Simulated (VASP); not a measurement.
# TiAl5 in VASP: further runs

TiAl5 is run at these levels: PBE; tasks: single point.

Program: VASP 6.6.1. These are calculated values, not measurements. Logs are shortened: lines on timing, memory, paths and dates and some standing lists are left out, and cuts for length are marked.

## (1) The cell of the first run

The typed cell holds 12 atoms: a = 5.651 Å, b = 5.652 Å, c = 7.117 Å, α = 91.37°, β = 88.63°, γ = 119.77°.

## (2) Single point, PBE

INCAR reads:

```
SYSTEM = TiAl5
PREC     = Accurate       ! precision mode
ENCUT    = 520            ! plane-wave cutoff, eV
EDIFF    = 1E-7           ! SCF threshold, eV
ISMEAR   = 0              ! smearing method
SIGMA    = 0.1            ! smearing width, eV
LREAL    = .False.        ! projectors in reciprocal space
LASPH    = .True.         ! aspherical terms in the spheres
NELM     = 100            ! most SCF steps
ALGO     = Normal         ! electronic algorithm
ISIF     = 2              ! what is computed and relaxed
LWAVE    = .False.        ! write WAVECAR
LCHARG   = .True.         ! write CHGCAR
GGA      = PE             ! functional
LELF     = .True.         ! ELF
LVHAR    = .True.       
ISYM     = 0            
NBANDS   = 39             ! bands
```

KPOINTS reads:

```
Automatic mesh
0
Gamma
  3 3 2
  0 0 0.5
```

POSCAR reads:

```
TiAl5
1.0
   -4.0401596814     -3.9515643282     -0.0302578693
    0.0300427000      3.9517794975      4.0407399834
   -4.1481796727      4.0293264503     -4.1483296362
Al Ti
10 2
Direct
    0.4987684083      0.9997525042      0.9998282285
    0.8413528127      0.1571718455      0.6703324400
    0.3382348785      0.1602385668      0.6685352287
    0.6559676009      0.3419579079      0.3294103251
    0.1590927944      0.3389536763      0.3310433384
   -0.0014551700      0.4994964277      0.9999017031
    0.8380516426      0.6600812230      0.6685371065
    0.3411332310      0.6572667972      0.6703028052
    0.6592463032      0.8390904537      0.3310640559
    0.1561374865      0.8419618240      0.3293360910
    0.9987225893     -0.0004402004      0.9997118467
    0.4986994056      0.4997036352     -0.0001793377
```

Potentials or basis: VASP PAW PBE potentials, release 64 (Al, Ti_sv).

Run with:

```
$ cat potpaw_PBE.64/Al/POTCAR potpaw_PBE.64/Ti_sv/POTCAR > POTCAR
$ mpirun -np 1 vasp_std > vasp.out
```

OUTCAR:

```text
SYSTEM = TiAl5
   PREC = Accurate
   ENCUT = 520
   EDIFF = 1E-7
   ISMEAR = 0
   LREAL = .False.
   LASPH = .True.
   NELM = 100
   ISIF = 2
   GGA = PE
   ISYM = 0

 ion  position               nearest neighbor table
   1  0.499  1.000  1.000-  11 2.83  12 2.83  11 2.83  12 2.83   6 2.83   6 2.84   4 2.86   8 2.87
                             2 2.87  10 2.87   9 2.87   3 2.87
   2  0.841  0.157  0.670-   3 2.80   7 2.80   8 2.84   8 2.84  11 2.84   7 2.85   3 2.85   5 2.86
                             9 2.86   6 2.87   1 2.87   4 3.07
   3  0.338  0.160  0.669-   2 2.80   8 2.80   7 2.83   7 2.84   8 2.85   2 2.85   4 2.86  10 2.86
                            11 2.87  12 2.87   1 2.87   5 3.01
   4  0.656  0.342  0.329-   5 2.80   9 2.80  10 2.84  10 2.84  12 2.84   9 2.85   5 2.85   3 2.86
                             7 2.86   1 2.86   6 2.87   2 3.07
   5  0.159  0.339  0.331-   4 2.80  10 2.80   9 2.83   9 2.84  10 2.85   4 2.85   2 2.86   8 2.86
                            12 2.87  11 2.87   6 2.87   3 3.01
   6  0.999  0.499  1.000-  12 2.83  11 2.83  12 2.83  11 2.83   1 2.83   1 2.84  10 2.86   2 2.87
                             4 2.87   8 2.87   5 2.87   7 2.87
   7  0.838  0.660  0.669-   2 2.80   8 2.80   3 2.83   3 2.84   8 2.85   2 2.85   4 2.86  10 2.86
                            11 2.87  12 2.87   6 2.87   9 3.01
   8  0.341  0.657  0.670-   7 2.80   3 2.80   2 2.84   2 2.84  12 2.84   3 2.85   7 2.85   9 2.86
                             5 2.86   1 2.87   6 2.87  10 3.07
   9  0.659  0.839  0.331-  10 2.80   4 2.80   5 2.83   5 2.84  10 2.85   4 2.85   8 2.86   2 2.86
                            12 2.87  11 2.87   1 2.87   7 3.01
  10  0.156  0.842  0.329-   9 2.80   5 2.80   4 2.84   4 2.84  11 2.84   5 2.85   9 2.85   7 2.86
                             3 2.86   6 2.86   1 2.87   8 3.07
  11  0.999  1.000  1.000-   1 2.83   6 2.83   1 2.83   6 2.83  12 2.84  12 2.84   2 2.84  10 2.84
                             7 2.87   3 2.87   5 2.87   9 2.87
  12  0.499  0.500  1.000-   6 2.83   1 2.83   6 2.83   1 2.83  11 2.84  11 2.84   8 2.84   4 2.84
                             9 2.87   7 2.87   3 2.87   5 2.87

IMPORTANT INFORMATION: All symmetrisations will be switched off!
NOSYMM: (Re-)initialisation of all symmetry stuff for point group C_1.

----------------------------------------------------------------------------------------

                                     Primitive cell

  volume of cell :     197.2540

  direct lattice vectors                    reciprocal lattice vectors
    -4.040159681 -3.951564328 -0.030257869    -0.165648037 -0.084343461  0.083718150
     0.030042700  3.951779498  4.040739983    -0.083721024  0.084329827  0.165628654
    -4.148179673  4.029326450 -4.148329636    -0.080341430  0.082757878 -0.080338555

  length of vectors
     5.651430476  5.651994637  7.116987074     0.203867163  0.203846954  0.140562780

  position of ions in fractional coordinates (direct lattice)
     0.498768408  0.999752504  0.999828229
     0.841352813  0.157171846  0.670332440
     0.338234879  0.160238567  0.668535229
     0.655967601  0.341957908  0.329410325
     0.159092794  0.338953676  0.331043338
     0.998544830  0.499496428  0.999901703
     0.838051643  0.660081223  0.668537106
     0.341133231  0.657266797  0.670302805
     0.659246303  0.839090454  0.331064056
     0.156137487  0.841961824  0.329336091
     0.998722589  0.999559800  0.999711847
     0.498699406  0.499703635  0.999820662

  ion indices of the primitive-cell ions
   primitive index   ion index
                 1           1
                 2           2
                 3           3
                 4           4
                 5           5
                 6           6
                 7           7
                 8           8
                 9           9
                10          10
                11          11
                12          12

----------------------------------------------------------------------------------------

 KPOINTS: Automatic mesh

Automatic generation of k-mesh.
 Grid dimensions read from file:
 generate k-points for:    3    3    2

 Generating k-lattice:

  Cartesian coordinates                     Fractional coordinates (reciprocal lattice)
    -0.055216012 -0.028114487  0.027906050     0.333333333  0.000000000  0.000000000
    -0.027907008  0.028109942  0.055209551     0.000000000  0.333333333  0.000000000
    -0.040170715  0.041378939 -0.040169278    -0.000000000  0.000000000  0.500000000

  Length of vectors
     0.067955721  0.067948985  0.070281390

  Shift w.r.t. Gamma in fractional coordinates (k-lattice)
     0.000000000  0.000000000  0.500000000

 Subroutine IBZKPT returns following result:
 ===========================================

 Found      9 irreducible k-points:

 Following reciprocal coordinates:
            Coordinates               Weight
 -0.000000  0.000000  0.250000      2.000000
  0.333333 -0.000000  0.250000      2.000000
 -0.333333  0.000000  0.250000      2.000000
  0.000000  0.333333  0.250000      2.000000
  0.333333  0.333333  0.250000      2.000000
 -0.333333  0.333333  0.250000      2.000000
 -0.000000 -0.333333  0.250000      2.000000
  0.333333 -0.333333  0.250000      2.000000
 -0.333333 -0.333333  0.250000      2.000000
   k-points           NKPTS =      9   k-points in BZ     NKDIM =      9   number of bands    NBANDS=     39
   number of dos      NEDOS =    301   number of ions     NIONS =     12
   total plane-waves  NPLWV =  95256
   dimension x,y,z NGX =    42 NGY =   42 NGZ =   54
   dimension x,y,z NGXF=    84 NGYF=   84 NGZF=  108
   ions per type =              10   2
   NGX,Y,Z   is equivalent  to a cutoff of  12.35, 12.35, 12.61 a.u.
   NGXF,Y,Z  is equivalent  to a cutoff of  24.71, 24.71, 25.23 a.u.
 SYSTEM =  TiAl5
   PREC   = accura    normal or accurate (medium, high low for compatibility)
   ISTART =      0    job   : 0-new  1-cont  2-samecut
   ICHARG =      2    charge: 1-file 2-atom 10-const
   ISPIN  =      1    spin polarized calculation?
   LNONCOLLINEAR =      F non collinear calculations
   LSORBIT =      F    spin-orbit coupling
   LASPH  =      T    aspherical Exc in radial PAW
   ENCUT  =  520.0 eV  38.22 Ry    6.18 a.u.  10.51 10.51 13.23*2*pi/ulx,y,z
   NELM   =    100;   NELMIN=  2; NELMDL= -5     # of ELM steps
   EDIFF  = 0.1E-06   stopping-criterion for ELM
   LREAL  =      F    real-space projection
   EDIFFG = 0.1E-05   stopping-criterion for IOM
   NSW    =      0    number of steps for IOM
   IBRION =     -1    ionic relax: 0-MD 1-quasi-New 2-CG
   NFREE  =      0    steps in history (QN), initial steepest desc. (CG)
   ISIF   =      2    stress and relaxation
   ISYM   =      0    0-nonsym 1-usesym 2-fastsym
   POTIM  = 0.5000    time-step for ionic-motion
   TEBEG  =    0.0;   TEEND  =   0.0 temperature during run
   PSTRESS=    0.0 pullay stress
   NELECT =      54.0000    total number of electrons
   NUPDOWN=      -1.0000    fix difference up-down
   EMIN   =  10.00;   EMAX   =-10.00  energy-range for DOS
   EFERMI =   0.00;   METHOD = LEGACY
   ISMEAR =     0;   SIGMA  =   0.10  broadening in eV -4-tet -1-fermi 0-gaus
   EFERMI_NEDOS =   21; number of points for ismear=-14 and -15
   IALGO  =     38    algorithm
   IMIX   =      4    mixing-type and parameters
     AMIX     =   0.40;   BMIX     =  1.00
     AMIX_MAG =   1.60;   BMIX_MAG =  1.00
  volume/ion in A,a.u.               =      16.44       110.93
  Fermi-wavevector in a.u.,A,eV,Ry     =   1.062994  2.008767 15.373986  1.129956
  Thomas-Fermi vector in A             =   2.198464
   LORBIT       =      0    0 simple, 1 ext, 2 COOP (PROOUT), +10 PAW based schemes
   GGA     = PE    functional components
   LHFCALC =     F    Hartree Fock is set to
   AEXX    =    0.0000 exact exchange contribution
   IVDW    =     0    specifies the selected vdW correction
   LEPSILON=     F    determine dielectric tensor
   LRPA    =     F    only Hartree local field effects (RPA)
 non-spin polarized calculation
 Gauss-broadening in eV      SIGMA  =   0.10
  energy-cutoff  :      520.00
  volume of cell :      197.25
 maximum number of plane-waves:      5317
 NGX is ok and might be reduce to    42

 number of electron      53.9999985 magnetization

 Free energy of the ion-electron system (eV)
  ---------------------------------------------------
  ext. energy  EPLUGINS =         0.00000000
  ---------------------------------------------------
  free energy    TOTEN  =       -55.32288281 eV

  energy without entropy =      -55.31386956  energy(sigma->0) =      -55.31837618

 E-fermi :   7.9046     XC(G=0): -10.4661

 val. band max:        7.8103070382   @ k =  -0.3333   0.3333   0.2500
 cond. band min:       8.0188082175   @ k =  -0.3333  -0.3333   0.2500
 fundamental gap:      0.2085011793
 Fermi energy:         7.9045506750

 k-point     1 :      -0.0000    0.0000    0.2500
  band No.  band energies     occupation
      1     -48.7562      2.00000
      2     -48.7023      2.00000
      3     -25.1801      2.00000
      4     -25.1475      2.00000
      5     -25.0942      2.00000
      6     -24.9636      2.00000
[... 31 lines left out ...]
     38      10.3742      0.00000
     39      10.9206      0.00000

 k-point     2 :       0.3333   -0.0000    0.2500
  band No.  band energies     occupation
      1     -48.7428      2.00000
      2     -48.7158      2.00000
      3     -25.1344      2.00000
      4     -25.1077      2.00000
      5     -25.0722      2.00000
      6     -24.9506      2.00000
[... 283 lines left out ...]
     38      10.9907      0.00000
     39      11.2102      0.00000

 k-point     9 :      -0.3333   -0.3333    0.2500
  band No.  band energies     occupation
      1     -48.7428      2.00000
      2     -48.7158      2.00000
      3     -25.1354      2.00000
      4     -25.1071      2.00000
      5     -25.0724      2.00000
      6     -24.9510      2.00000
[... 31 lines left out ...]
     38      11.5584      0.00000
     39      11.5648      0.00000

------------------------ aborting loop because EDIFF is reached ----------------------------------------

  FORCE on cell =-STRESS in cart. coord.  units (eV):
  Direction    XX          YY          ZZ          XY          YZ          ZX
  --------------------------------------------------------------------------------------
  -------------------------------------------------------------------------------------
  Total       -0.0760015     -0.1529517     -0.0845353      0.0084520      0.0000940      0.0726592
  in kB       -0.6173147     -1.2423360     -0.6866297      0.0686507      0.0007633      0.5901672
  external PRESSURE =      -0.8487601 kB  Pullay stress =       0.0000000 kB

 VOLUME and BASIS-vectors are now :
 -----------------------------------------------------------------------------
  energy-cutoff  :      520.00
  volume of cell :      197.25
      direct lattice vectors                 reciprocal lattice vectors
    -4.040159681 -3.951564328 -0.030257869    -0.165648037 -0.084343461  0.083718150
     0.030042700  3.951779498  4.040739983    -0.083721024  0.084329827  0.165628654
    -4.148179673  4.029326450 -4.148329636    -0.080341430  0.082757878 -0.080338555

 POSITION                                       TOTAL-FORCE (eV/Angst)
 -----------------------------------------------------------------------------------
     -6.13254      6.00852     -0.12297         0.000706     -0.001481     -0.001733
     -6.17514     -0.00256     -2.17113         0.003835     -0.000482      0.001049
     -4.13491      1.99042     -2.13606         0.002705      0.000890      0.001996
     -4.00639      0.08655     -0.00459        -0.001746      0.000307      0.002158
     -2.00580      2.04469     -0.00847        -0.003888     -0.000138     -0.002028
     -8.16705      2.05702     -2.15980        -0.000809     -0.001391      0.002628
     -6.13924      1.99063     -0.13145         0.001520      0.000354      0.003470
     -4.13902      3.95023     -0.13511        -0.000845     -0.002909     -0.000963
     -4.01156      2.04481      1.99724        -0.002086     -0.000664     -0.003403
     -1.97167      4.03726      2.03123         0.000766      0.001918      0.000356
     -8.15195      4.03169     -0.13839        -0.001927      0.002762     -0.000935
     -6.14725      4.03268     -2.14350         0.001768      0.000834     -0.002595
 -----------------------------------------------------------------------------------
    total drift:                                0.000386      0.000098     -0.000100

  FREE ENERGIE OF THE ION-ELECTRON SYSTEM (eV)
  ---------------------------------------------------
  free  energy   TOTEN  =       -55.3228828134 eV

  energy  without entropy=      -55.3138695551  energy(sigma->0) =      -55.31837618
```

Wall time 2.8 min (1 thread of Intel Xeon 8259CL, shared host); peak memory 0.26 GiB.

Results:

- Free energy: -55.3229 eV
- Pressure: -0.1 GPa
- Largest force: 0.004 eV/Å
- Band gap on the k mesh: zero (bands 27 and 28 overlap by 0.64 eV)

Forces on the atoms (eV/Å):
```
Al   0.001 -0.001 -0.002
Al   0.004  0.000  0.001
Al   0.003  0.001  0.002
Al  -0.002  0.000  0.002
Al  -0.004  0.000 -0.002
Al  -0.001 -0.001  0.003
Al   0.002  0.000  0.003
Al  -0.001 -0.003 -0.001
Al  -0.002 -0.001 -0.003
Al   0.001  0.002  0.000
Ti  -0.002  0.003 -0.001
Ti   0.002  0.001 -0.003
```

Stress tensor (GPa, compression positive):
```
-0.06  0.01  0.06
 0.01 -0.12  0.00
 0.06  0.00 -0.07
```

Caveat: the k points lie up to 0.44 Å⁻¹ apart, too coarse for converged energies and pressures of a metal.

(Part 1 of 3 ends here.)

The gap in the log of VASP goes by the Fermi energy; the results here count the filled bands.